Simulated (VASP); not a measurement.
Here is a VASP 6.6.1 calculation.

The input INCAR:

```
PREC     = Accurate       # precision mode
ENCUT    = 520            # plane-wave cutoff, eV
EDIFF    = 1E-6           # SCF threshold, eV
ISMEAR   = -1             # smearing method
SIGMA    = 0.01           # smearing width, eV
LREAL    = Auto         
LASPH    = T              # aspherical terms in the spheres
NELM     = 120            # most SCF steps
ALGO     = Normal         # electronic algorithm
ISIF     = 2              # what is computed and relaxed
LWAVE    = F              # write WAVECAR
LCHARG   = F              # write CHGCAR
GGA      = PE             # functional
NBANDS   = 83             # bands
GGA_COMPAT= F
```

File KPOINTS:

```
Automatic mesh
0
Gamma
  1 1 1
```

File POSCAR:

```
Si30C
1.0
   -5.4697269700      5.4697269700      5.4697269700
    5.4697269700     -5.4697269700      5.4697269700
    5.4697269700      5.4697269700     -5.4697269700
Si C
30 1
Direct
   -0.0045433712      0.0148592426      0.2487904803
    0.0033428542      0.2683528827      0.0297311915
   -0.0056035704      0.4905450518      0.7524707399
    0.0122987857      0.7332335822      0.5005731575
    0.2491805363      0.0087652456     -0.0008965713
    0.2442862335      0.2490864731      0.7497990343
    0.2624616380      0.7854622404      0.2532213230
    0.5063856962      0.0104491504      0.7413572053
    0.4983687513      0.3205936987      0.5119749149
    0.4869871960      0.5198205533      0.2798572046
    0.4784411570      0.7369193238     -0.0442267048
    0.7507378380     -0.0039568703      0.4948038567
    0.7494635514      0.2553308433      0.2659686686
    0.7495813818      0.5128183756      0.0215253889
    0.7124200205      0.7138316083      0.7027003397
    0.0046232655     -0.0096232408      0.4944620664
    0.0332501057      0.3053596659      0.3234651400
    0.0060693157      0.5204275306      0.0208286448
   -0.0039781693      0.7444376150      0.7480382517
    0.2594914715      0.0475817169      0.2635477983
    0.2459809251      0.2664969400      0.0125307900
    0.2124436021      0.4687276923      0.6906203949
    0.2657026590      0.7451236638      0.4887867374
    0.5013572003      0.0080045129     -0.0091579525
    0.5030841603      0.2748507390      0.7539099342
    0.4921897409      0.7552760901      0.2272456206
    0.7535545234     -0.0030383601      0.7526780628
    0.7306393028      0.2510289833      0.5080764571
    0.7347896014      0.5049190783      0.2669480594
    0.7385125477      0.7467410206     -0.0222366675
    0.4994518035      0.5369338389      0.4906565748
```

Potentials or basis: VASP PAW PBE potentials, release 64 (Si, C).

Command:

```bash
$ cat potpaw_PBE.64/Si/POTCAR potpaw_PBE.64/C/POTCAR > POTCAR
$ mpirun -np 1 vasp_gam > vasp.out
```

Q: Predict the pressure.

A: -4.9 GPa.

Q: What does it give for the largest force?

A: 1.904 eV/Å.

Forces in eV/Å, atoms in the order of the input:
```
Si  -0.078 -0.033 -0.095
Si   0.032 -0.001 -0.014
Si  -0.010 -0.144  0.003
Si   0.182 -0.166 -0.022
Si  -0.064 -0.016 -0.047
Si   0.107 -0.015  0.008
Si  -0.052  0.079 -0.110
Si   0.044 -0.077  0.050
Si   0.056 -0.532 -0.047
Si  -0.276  0.339  0.140
Si   0.111  0.028 -0.081
Si   0.197 -0.024  0.014
Si   0.006 -0.024 -0.061
Si  -0.124 -0.010  0.049
Si   0.307 -0.076  0.294
Si   0.128 -0.083  0.045
Si  -0.071 -0.140 -0.197
Si  -0.127  0.005  0.045
Si   0.008 -0.053  0.024
Si  -0.115 -0.044 -0.124
Si   0.052  0.073 -0.038
Si   0.056 -0.050 -0.008
Si   0.387 -0.269 -0.210
Si  -0.004 -0.047  0.047
Si   0.011 -0.222  0.135
Si   0.050  0.153 -0.109
Si   0.161  0.012  0.077
Si   0.090 -0.245 -0.033
Si  -0.229 -0.053  0.156
Si  -0.014 -0.070 -0.082
C   -0.821  1.708  0.191
```

Caveat: the k points lie up to 0.81 Å⁻¹ apart, too coarse for converged energies, forces and pressures.

The PBE single point behind this (31 atoms in its input) took 4.6 min of wall time on one MPI rank of Intel Xeon 8481C. The host was shared with other jobs, which can slow a run.
